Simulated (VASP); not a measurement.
# TaMn (P-6m2) in VASP: notebook

The runs below take TaMn through single point, with PBE.

Everything below comes from runs of VASP 6.6.1. Logs are shortened: lines on timing, memory, paths and dates and some standing lists are left out, and cuts for length are marked.

**1. The cell of the first run**

The structure is hexagonal, space group P-6m2 (No. 187). The conventional cell has a = 2.981 Å, b = 2.981 Å, c = 4.696 Å, α = 90.00°, β = 90.00°, γ = 120.00°. Within 3.8 Å of Ta (site symmetry -6m2) lie 6 Mn at 2.91 Å and 6 Ta at 2.98 Å. Mn (site symmetry -6m2) has 6 Ta at 2.91 Å and 6 Mn at 2.98 Å within 3.8 Å.

The cell was generated, and may not be a known phase.

**2. Single point, PBE, collinear spin, ferromagnetic start**

The input, INCAR:

```
ALGO     = Normal         # electronic algorithm
EDIFF    = 1E-6           # SCF threshold, eV
ENCUT    = 500            # plane-wave cutoff, eV
GGA      = PE             # functional
GGA_COMPAT= F            
ISIF     = 2              # what is computed and relaxed
ISMEAR   = 0              # smearing method
ISPIN    = 2              # spin polarisation
LASPH    = T              # aspherical terms in the spheres
LCHARG   = F              # write CHGCAR
LMAXMIX  = 4              # l up to which the mixer works
LORBIT   = 11             # projections on sites
LREAL    = F              # projectors in reciprocal space
LWAVE    = F              # write WAVECAR
MAGMOM   = 0 4            # initial moments
NBANDS   = 23             # bands
NELM     = 200            # most SCF steps
PREC     = Accurate       # precision mode
SIGMA    = 0.1            # smearing width, eV
```

The input, KPOINTS:

```
k-points
0
Gamma
  6 6 4
```

The input, POSCAR:

```
TaMn
1.0
    2.9812723900      0.0000000000      0.0000000000
   -1.4906362000      2.5818576300      0.0000000000
    0.0000000000      0.0000000000      4.6963687000
Ta Mn
1 1
Direct
    0.6666666700      0.3333333300      0.5000000000
    0.3333333300      0.6666666700      0.0000000000
```

Potentials or basis: VASP PAW PBE potentials, release 64 (Ta_pv, Mn_pv).

Command:

```sh
$ cat potpaw_PBE.64/Ta_pv/POTCAR potpaw_PBE.64/Mn_pv/POTCAR > POTCAR
$ mpirun -np 1 vasp_std > vasp.out
```

OUTCAR:

```text
EDIFF = 1E-6
   ENCUT = 500
   GGA = PE
   ISIF = 2
   ISMEAR = 0
   ISPIN = 2
   LASPH = T
   LORBIT = 11
   LREAL = F
   NELM = 200
   PREC = Accurate

 ion  position               nearest neighbor table
   1  0.667  0.333  0.500-   2 2.91   2 2.91   2 2.91   2 2.91   2 2.91   2 2.91
   2  0.333  0.667  0.000-   1 2.91   1 2.91   1 2.91   1 2.91   1 2.91   1 2.91

  LATTYP: Found a hexagonal cell.
 ALAT       =     2.9812723900
 C/A-ratio  =     1.5752900392

  Lattice vectors:

 A1 = (   2.9812723900,   0.0000000000,   0.0000000000)
 A2 = (  -1.4906362000,   2.5818576300,   0.0000000000)
 A3 = (   0.0000000000,   0.0000000000,   4.6963687000)

Analysis of symmetry for initial positions (statically):
=====================================================================
 Subroutine PRICEL returns:
 Original cell was already a primitive cell.

 Routine SETGRP: Setting up the symmetry group for a
 hexagonal supercell.

 Subroutine GETGRP returns: Found 12 space group operations
 (whereof 12 operations were pure point group operations)
 out of a pool of 24 trial point group operations.

The static configuration has the point symmetry D_3h.

Analysis of symmetry for dynamics (positions and initial velocities):
=====================================================================
 Subroutine PRICEL returns:
 Original cell was already a primitive cell.

 Routine SETGRP: Setting up the symmetry group for a
 hexagonal supercell.

 Subroutine GETGRP returns: Found 12 space group operations
 (whereof 12 operations were pure point group operations)
 out of a pool of 24 trial point group operations.

The dynamic configuration has the point symmetry D_3h.

Analysis of structural, dynamic, and magnetic symmetry:
=====================================================================
 Subroutine PRICEL returns:
 Original cell was already a primitive cell.

 Routine SETGRP: Setting up the symmetry group for a
 hexagonal supercell.

 Subroutine GETGRP returns: Found 12 space group operations
 (whereof 12 operations were pure point group operations)
 out of a pool of 24 trial point group operations.

The overall configuration has the point symmetry D_3h.

 Subroutine INISYM returns: Found 12 space group operations
 (whereof 12 operations are pure point group operations),
 and found     1 'primitive' translations

----------------------------------------------------------------------------------------

                                     Primitive cell

  volume of cell :      36.1490

  direct lattice vectors                    reciprocal lattice vectors
     2.981272390  0.000000000  0.000000000     0.335427250  0.193659014  0.000000000
    -1.490636200  2.581857630  0.000000000     0.000000000  0.387318026  0.000000000
     0.000000000  0.000000000  4.696368700     0.000000000  0.000000000  0.212930471

  length of vectors
     2.981272390  2.981272397  4.696368700     0.387318027  0.387318026  0.212930471

  position of ions in fractional coordinates (direct lattice)
     0.666666670  0.333333330  0.500000000
     0.333333330  0.666666670  0.000000000

  ion indices of the primitive-cell ions
   primitive index   ion index
                 1           1
                 2           2

----------------------------------------------------------------------------------------

 KPOINTS: k-points

Automatic generation of k-mesh.
 Grid dimensions read from file:
 generate k-points for:    6    6    4

 Generating k-lattice:

  Cartesian coordinates                     Fractional coordinates (reciprocal lattice)
     0.055904542  0.032276502  0.000000000     0.166666667  0.000000000  0.000000000
     0.000000000  0.064553004  0.000000000     0.000000000  0.166666667  0.000000000
     0.000000000  0.000000000  0.053232618     0.000000000  0.000000000  0.250000000

  Length of vectors
     0.064553004  0.064553004  0.053232618

  Shift w.r.t. Gamma in fractional coordinates (k-lattice)
     0.000000000  0.000000000  0.000000000

 Subroutine IBZKPT returns following result:
 ===========================================

 Found     21 irreducible k-points:

 Following reciprocal coordinates:
            Coordinates               Weight
  0.000000  0.000000  0.000000      1.000000
  0.166667  0.000000  0.000000      6.000000
  0.333333  0.000000  0.000000      6.000000
  0.500000  0.000000  0.000000      3.000000
  0.166667  0.166667  0.000000      6.000000
  0.333333  0.166667  0.000000     12.000000
[... 13 lines left out ...]
  0.333333  0.166667  0.500000     12.000000
  0.333333  0.333333  0.500000      2.000000
   k-points           NKPTS =     21   k-points in BZ     NKDIM =     21   number of bands    NBANDS=     23
   number of dos      NEDOS =    301   number of ions     NIONS =      2
   total plane-waves  NPLWV =  20736
   dimension x,y,z NGX =    24 NGY =   24 NGZ =   36
   dimension x,y,z NGXF=    48 NGYF=   48 NGZF=   72
   ions per type =               1   1
   NGX,Y,Z   is equivalent  to a cutoff of  13.38, 13.38, 12.74 a.u.
   NGXF,Y,Z  is equivalent  to a cutoff of  26.77, 26.77, 25.49 a.u.
 SYSTEM =  unknown system
   PREC   = accura    normal or accurate (medium, high low for compatibility)
   ISTART =      0    job   : 0-new  1-cont  2-samecut
   ICHARG =      2    charge: 1-file 2-atom 10-const
   ISPIN  =      2    spin polarized calculation?
   LNONCOLLINEAR =      F non collinear calculations
   LSORBIT =      F    spin-orbit coupling
   LASPH  =      T    aspherical Exc in radial PAW
   ENCUT  =  500.0 eV  36.75 Ry    6.06 a.u.   5.44  5.44  8.56*2*pi/ulx,y,z
   NELM   =    200;   NELMIN=  2; NELMDL= -5     # of ELM steps
   EDIFF  = 0.1E-05   stopping-criterion for ELM
   LREAL  =      F    real-space projection
   EDIFFG = 0.1E-04   stopping-criterion for IOM
   NSW    =      0    number of steps for IOM
   IBRION =     -1    ionic relax: 0-MD 1-quasi-New 2-CG
   NFREE  =      0    steps in history (QN), initial steepest desc. (CG)
   ISIF   =      2    stress and relaxation
   ISYM   =      2    0-nonsym 1-usesym 2-fastsym
   POTIM  = 0.5000    time-step for ionic-motion
   TEBEG  =    0.0;   TEEND  =   0.0 temperature during run
   PSTRESS=    0.0 pullay stress
   NELECT =      24.0000    total number of electrons
   NUPDOWN=      -1.0000    fix difference up-down
   EMIN   =  10.00;   EMAX   =-10.00  energy-range for DOS
   EFERMI =   0.00;   METHOD = LEGACY
   ISMEAR =     0;   SIGMA  =   0.10  broadening in eV -4-tet -1-fermi 0-gaus
   EFERMI_NEDOS =   21; number of points for ismear=-14 and -15
   IALGO  =     38    algorithm
   IMIX   =      4    mixing-type and parameters
     AMIX     =   0.40;   BMIX     =  1.00
     AMIX_MAG =   1.60;   BMIX_MAG =  1.00
  volume/ion in A,a.u.               =      18.07       121.97
  Fermi-wavevector in a.u.,A,eV,Ry     =   1.428170  2.698850 27.751384  2.039669
  Thomas-Fermi vector in A             =   2.548261
   LORBIT       =     11    0 simple, 1 ext, 2 COOP (PROOUT), +10 PAW based schemes
   GGA     = PE    functional components
   LHFCALC =     F    Hartree Fock is set to
   AEXX    =    0.0000 exact exchange contribution
   IVDW    =     0    specifies the selected vdW correction
   LEPSILON=     F    determine dielectric tensor
   LRPA    =     F    only Hartree local field effects (RPA)
 spin polarized calculation
 Gauss-broadening in eV      SIGMA  =   0.10
  energy-cutoff  :      500.00
  volume of cell :       36.15
 maximum number of plane-waves:       954
 NGX is ok and might be reduce to    24

 number of electron      23.9999987 magnetization       3.2433272

 Free energy of the ion-electron system (eV)
  ---------------------------------------------------
  ext. energy  EPLUGINS =         0.00000000
  ---------------------------------------------------
  free energy    TOTEN  =       -19.96930595 eV

  energy without entropy =      -19.95050079  energy(sigma->0) =      -19.95990337

 E-fermi :   5.6396     XC(G=0): -11.8760

 val. band max:        5.6298385953   @ k =   0.3333   0.1667   0.2500
 cond. band min:       5.6441478241   @ k =   0.3333   0.0000   0.5000
 fundamental gap:      0.0143092288
 Fermi energy:         5.6395547441

 spin component 1

 k-point     1 :       0.0000    0.0000    0.0000
  band No.  band energies     occupation
      1     -43.9752      1.00000
      2     -43.8834      1.00000
      3     -43.8834      1.00000
      4     -28.6160      1.00000
      5     -28.1419      1.00000
      6     -28.1419      1.00000
[... 15 lines left out ...]
     22      22.5201      0.00000
     23      22.9580      0.00000
[... 496 lines left out ...]
  band No.  band energies     occupation
      1     -43.9634      1.00000
      2     -43.9392      1.00000
      3     -43.9385      1.00000
      4     -28.6791      1.00000
      5     -28.6784      1.00000
      6     -28.4927      1.00000
[... 15 lines left out ...]
     22      15.6011      0.00000
     23      19.6402      0.00000
 Fermi energy:         5.6395547441

 spin component 2

 k-point     1 :       0.0000    0.0000    0.0000
  band No.  band energies     occupation
      1     -40.5142      1.00000
      2     -40.2322      1.00000
      3     -40.2322      1.00000
      4     -28.7594      1.00000
      5     -28.2275      1.00000
      6     -28.2275      1.00000
[... 15 lines left out ...]
     22      22.3507      0.00000
     23      23.2699      0.00000
[... 497 lines left out ...]
      1     -40.4993      1.00000
      2     -40.2984      1.00000
      3     -40.2963      1.00000
      4     -28.7681      1.00000
      5     -28.7654      1.00000
      6     -28.6367      1.00000
[... 15 lines left out ...]
     22      15.9335      0.00000
     23      19.5505      0.00000

------------------------ aborting loop because EDIFF is reached ----------------------------------------

  FORCE on cell =-STRESS in cart. coord.  units (eV):
  Direction    XX          YY          ZZ          XY          YZ          ZX
  --------------------------------------------------------------------------------------
  -------------------------------------------------------------------------------------
  Total       -3.0529277     -3.0529277     -2.3007703      0.0000000      0.0000000      0.0000000
  in kB     -135.3103339   -135.3103344   -101.9735912      0.0000003      0.0000000      0.0000000
  external PRESSURE =    -124.1980865 kB  Pullay stress =       0.0000000 kB

 VOLUME and BASIS-vectors are now :
 -----------------------------------------------------------------------------
  energy-cutoff  :      500.00
  volume of cell :       36.15
      direct lattice vectors                 reciprocal lattice vectors
     2.981272390  0.000000000  0.000000000     0.335427250  0.193659014  0.000000000
    -1.490636200  2.581857630  0.000000000     0.000000000  0.387318026  0.000000000
     0.000000000  0.000000000  4.696368700     0.000000000  0.000000000  0.212930471

 POSITION                                       TOTAL-FORCE (eV/Angst)
 -----------------------------------------------------------------------------------
      1.49064      0.86062      2.34818         0.000000      0.000000      0.000000
     -0.00000      1.72124      0.00000        -0.000000      0.000000      0.000000
 -----------------------------------------------------------------------------------
    total drift:                                0.000007     -0.000004      0.000000

  FREE ENERGIE OF THE ION-ELECTRON SYSTEM (eV)
  ---------------------------------------------------
  free  energy   TOTEN  =       -19.9693059498 eV

  energy  without entropy=      -19.9505007946  energy(sigma->0) =      -19.95990337

 total charge

# of ion       s       p       d       tot
------------------------------------------
    1        0.365   6.133   2.259   8.758
    2        0.319   6.235   4.919  11.473
--------------------------------------------------
tot          0.684  12.368   7.178  20.231

 magnetization (x)

# of ion       s       p       d       tot
------------------------------------------
    1       -0.011  -0.013  -0.159  -0.183
    2        0.017   0.021   3.337   3.374
--------------------------------------------------
tot          0.005   0.008   3.178   3.191
```

It took 35 s on 1 thread of Intel Xeon (Emerald Rapids), shared host; peak memory 0.18 GiB.

What came out:

| Property | Result |
| --- | --- |
| Free energy | -19.9693 eV |
| Pressure | -12.4 GPa |
| Net moment | 3.24 μB per cell |
| Site moments | Ta -0.18; Mn +3.37 μB |
| Valence electrons inside the program's atomic spheres | Ta 8.76; Mn 11.47 |

Stress tensor (GPa, compression positive):
```
-13.53   0.00   0.00
  0.00 -13.53   0.00
  0.00   0.00 -10.20
```

Caveat: the k points lie up to 0.41 Å⁻¹ apart; spin-orbit coupling is left out, which moves the levels of the heavy elements.

**3. Single point, PBE, collinear spin, ferromagnetic start**

This run uses another cell than the first one, of 15.96 Å³/atom.

The input, INCAR:

```
PREC = Accurate
ENCUT = 500
EDIFF = 1E-6
ISMEAR = 0
SIGMA = 0.1
LREAL = False
LASPH = True
NELM = 200
ALGO = Normal
ISIF = 2
LWAVE = False
LCHARG = True
ISPIN = 2
MAGMOM = 0 4
LORBIT = 11
LMAXMIX = 4
GGA = PE
LELF = True
LVHAR = True
NBANDS = 23
GGA_COMPAT = False
```

The input, KPOINTS:

```
regular mesh
0
Gamma
  6 6 4
```

The input, POSCAR:

```
TaMn
1.0
    2.8387883035      0.0000000027      0.0000000000
   -1.4193941541      2.4584627854      0.0000000000
    0.0000000000      0.0000000000      4.5742167672
Ta Mn
1 1
Direct
    0.6666666667      0.3333333333      0.5000000000
    0.3333333333      0.6666666667      0.0000000000
```

Potentials or basis: VASP PAW PBE potentials, release 64 (Ta_pv, Mn_pv).

Command:

```sh
$ cat potpaw_PBE.64/Ta_pv/POTCAR potpaw_PBE.64/Mn_pv/POTCAR > POTCAR
$ mpirun -np 1 vasp_std > vasp.out
```

OUTCAR:

```text
PREC = Accurate
   ENCUT = 500
   EDIFF = 1E-6
   ISMEAR = 0
   LREAL = False
   LASPH = True
   NELM = 200
   ISIF = 2
   ISPIN = 2
   LORBIT = 11
   GGA = PE

 ion  position               nearest neighbor table
   1  0.667  0.333  0.500-   2 2.81   2 2.81   2 2.81   2 2.81   2 2.81   2 2.81
   2  0.333  0.667  0.000-   1 2.81   1 2.81   1 2.81   1 2.81   1 2.81   1 2.81

  LATTYP: Found a hexagonal cell.
 ALAT       =     2.8387883035
 C/A-ratio  =     1.6113271855

  Lattice vectors:

 A1 = (   2.8387883035,   0.0000000027,   0.0000000000)
 A2 = (  -1.4193941541,   2.4584627854,   0.0000000000)
 A3 = (   0.0000000000,   0.0000000000,   4.5742167672)

Analysis of symmetry for initial positions (statically):
=====================================================================
 Subroutine PRICEL returns:
 Original cell was already a primitive cell.

 Routine SETGRP: Setting up the symmetry group for a
 hexagonal supercell.

 Subroutine GETGRP returns: Found 12 space group operations
[... 738 lines left out ...]
      3     -39.3780      1.00000
      4     -27.3935      1.00000
      5     -26.6746      1.00000
      6     -26.6746      1.00000
[... 535 lines left out ...]
     22      18.4359      0.00000
     23      21.0352      0.00000

------------------------ aborting loop because EDIFF is reached ----------------------------------------

  FORCE on cell =-STRESS in cart. coord.  units (eV):
  Direction    XX          YY          ZZ          XY          YZ          ZX
  --------------------------------------------------------------------------------------
  -------------------------------------------------------------------------------------
  Total        0.0184983      0.0184983      0.0479733     -0.0000000     -0.0000000      0.0000000
  in kB        0.9283883      0.9283883      2.4076671     -0.0000000     -0.0000000      0.0000000
  external PRESSURE =       1.4214813 kB  Pullay stress =       0.0000000 kB

 VOLUME and BASIS-vectors are now :
 -----------------------------------------------------------------------------
  energy-cutoff  :      500.00
  volume of cell :       31.92
      direct lattice vectors                 reciprocal lattice vectors
     2.838788303  0.000000003  0.000000000     0.352262970  0.203379121  0.000000000
    -1.419394154  2.458462785  0.000000000    -0.000000000  0.406758242  0.000000000
     0.000000000  0.000000000  4.574216767     0.000000000  0.000000000  0.218616662

 POSITION                                       TOTAL-FORCE (eV/Angst)
 -----------------------------------------------------------------------------------
      1.41939      0.81949      2.28711         0.000000     -0.000000      0.000000
     -0.00000      1.63898      0.00000        -0.000000      0.000000      0.000000
 -----------------------------------------------------------------------------------
    total drift:                                0.000000     -0.000000     -0.000000

  FREE ENERGIE OF THE ION-ELECTRON SYSTEM (eV)
  ---------------------------------------------------
  free  energy   TOTEN  =       -20.1502891743 eV

  energy  without entropy=      -20.1388578672  energy(sigma->0) =      -20.14457352

 total charge

# of ion       s       p       d       tot
------------------------------------------
    1        0.390   6.156   2.428   8.974
    2        0.344   6.278   4.985  11.607
--------------------------------------------------
tot          0.734  12.435   7.413  20.581

 magnetization (x)

# of ion       s       p       d       tot
------------------------------------------
    1       -0.011  -0.006  -0.077  -0.094
    2        0.010   0.020   2.884   2.914
--------------------------------------------------
tot         -0.001   0.014   2.807   2.820
```

Run time: 56 s. Hardware: 1 thread of Intel Xeon 8481C, shared host; peak memory 0.18 GiB.

What came out:

```yaml
Free_energy: -20.1503 eV
Pressure: 0.1 GPa
Net_moment: 2.88 μB per cell
Site_moments: Ta -0.09; Mn +2.91 μB
Valence_electrons_inside_the_program's_atomic_spheres: Ta 8.97; Mn 11.61
```

Caveat: the k points lie up to 0.43 Å⁻¹ apart; spin-orbit coupling is left out, which moves the levels of the heavy elements.
